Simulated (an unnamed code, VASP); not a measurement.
## In3GaN4: VASP beside the unnamed code

The input INCAR:

```
SYSTEM = In3GaN4
  PREC = Accurate
  ENCUT = 600
  EDIFF = 1E-6
  ISMEAR = 0
  SIGMA = 0.1
  LREAL = .FALSE.
  LASPH = .TRUE.
  NELM = 120
  ALGO = Normal
  ISIF = 2
  LWAVE = .FALSE.
  LCHARG = .TRUE.
  GGA = PS
  LELF = .TRUE.
  LVHAR = .TRUE.
  NBANDS = 46
  GGA_COMPAT = .FALSE.
```

File KPOINTS:

```
regular mesh
0
G
  6 6 2
  0 0 0
```

The input POSCAR:

```
In3GaN4
1.0
    3.4928801625      0.0000000000      0.0000000000
   -1.7464400812      3.0249229531      0.0000000000
    0.0000000000      0.0000000000     11.3548610000
In Ga N
3 1 4
Direct
    0.0000000000      0.0000000000      0.7495550000
    0.3333333300      0.6666666700      0.0084400000
    0.3333333300      0.6666666700      0.4905240000
    0.0000000000      0.0000000000      0.2467410000
    0.0000000000      0.0000000000      0.0747180000
    0.0000000000      0.0000000000      0.5581000000
    0.3333333300      0.6666666700      0.2964120000
    0.3333333300      0.6666666700      0.8163080000
```

Input for the unnamed code:

```yaml
crystal:
  lattice:
    - [3.4928801625, 0.0, 0.0]
    - [-1.7464400812, 3.0249229531, 0.0]
    - [0.0, 0.0, 11.354861]
  atoms:
    - { symbol: In, position: [0.0, 0.0, 0.749555] }
    - { symbol: In, position: [0.33333333, 0.66666667, 0.00844] }
    - { symbol: In, position: [0.33333333, 0.66666667, 0.490524] }
    - { symbol: Ga, position: [0.0, 0.0, 0.246741] }
    - { symbol: "N", position: [0.0, 0.0, 0.074718] }
    - { symbol: "N", position: [0.0, 0.0, 0.5581] }
    - { symbol: "N", position: [0.33333333, 0.66666667, 0.296412] }
    - { symbol: "N", position: [0.33333333, 0.66666667, 0.816308] }
basis:
  ecutwfc: 520.0
kpoints:
  mp_grid: { grid: [6, 6, 2] }
hamiltonian:
  xc: pbesol
  pseudopotentials: { kind: paw, paw: { folder: soft_1 } }
scf:
  occupations: { method: gaussian, width: 0.1 }
output:
  forces: true
  stress: true
  eigenvalues: true
```

Alike in both runs: task single point; functional PBEsol; k mesh 6 × 6 × 2; occupations gaussian, width 0.1 eV; no spin polarisation.

|  | VASP | unnamed code |
| --- | --- | --- |
| version | VASP 6.6.1 | unnamed code |
| potentials or method | VASP PAW PBE potentials, release 64 (In_d, Ga_d, N) | scalar-relativistic, plane waves, PAW |
| plane-wave cutoff (eV) | 600 | 520 |
| valence electrons in the cell | 72 | 72 |

|  | VASP | unnamed code | unnamed code less VASP |
| --- | --- | --- | --- |
| gap on the k mesh at the Fermi level (eV) | none | none | - |
| pressure (GPa) | -4.8 | -4.8 | -0.01 |
| traceless stress, the component that is largest in VASP (GPa) | 0.09 | 0.12 | +0.026 |
| rms of the force components (eV/Å) | 0.024 | 0.022 | -0.0024 |

VASP's potentials were made for PBE, not for PBEsol, and the unnamed code warns of the same on its side. Atom by atom the forces differ by 0.007 eV/Å (rms over components). A gap of «none» marks a metal or a gap that the smearing closes.

Cost of the runs:

|  | VASP | unnamed code |
| --- | --- | --- |
| wall time | not given | 4.9 s |
| run on | 1 core | 4 threads |
| processor | virtual AMD Turin | Arm Neoverse N1 |
| launch command | `mpirun -np 1 vasp_std > vasp.out` | `dft run input.yaml --threads 4 --pin off --max-ram 8192MiB --backend cpu --events-out ev --progress --plain --runs-dir out` |

Each run was timed once on a shared host, so it is rough. A time includes anything else that the run computed. The unnamed code was a development build. These times show the scale of the cost.
